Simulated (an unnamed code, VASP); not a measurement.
# ZrTeSe in VASP and in the unnamed code

```
Zr Se Te
1.0
     3.82784    0.00000    0.00000
    -1.91392    3.31500    0.00000
     0.00000    0.00000   24.31349
Zr Se Te
1 1 1
Cartesian
  0.0000 0.0000 6.4035
  0.0000 2.2100 7.9067
  1.9139 1.1050 4.5000
```

Alike in both runs: task single point; functional PBE; dispersion D3(BJ); k mesh 9 × 9 × 1; occupations gaussian, width 0.1 eV; no spin polarisation.

|  | VASP | unnamed code |
| --- | --- | --- |
| version | VASP 6.6.1 | unnamed code |
| potentials or method | VASP PAW PBE potentials, release 64 (Zr_sv, Se, Te), cutoff 400 eV | scalar-relativistic, plane waves, PAW |
| valence electrons in the cell | 24 | 44 |

The unnamed code gave:

```
gap on the k mesh at the Fermi level (eV) : none
rms of the force components (eV/Å)        : 0.006
```

**Question.** Estimate VASP's values.

**Answer.** gap on the k mesh at the Fermi level (eV): none; rms of the force components (eV/Å): 0.003.

Atom by atom the forces differ by 0.008 eV/Å (rms over components). A gap of «none» marks a metal or a gap that the smearing closes. VASP's potentials hold 24 valence electrons a cell and the unnamed code's 44, so a difference there can come from the potentials and not from the codes.

Spin-orbit coupling is off throughout.

Time and hardware:

|  | VASP | unnamed code |
| --- | --- | --- |
| wall time | not given | 8.8 s |
| run on | 1 core | 1 thread |
| processor | AMD EPYC 9R45 (Zen 5) | Arm Neoverse V1 |
| launch command | `mpirun -np 1 vasp_std > vasp.out` | `dft run input.yaml --threads 1 --pin off --max-ram 3072MiB --backend cpu --events-out ev --progress --plain --runs-dir out` |

Each run was timed once on a host shared with other jobs, which can slow it. A run may also have computed things that aren't shown. The unnamed code was a development build. These times show the scale of the cost.
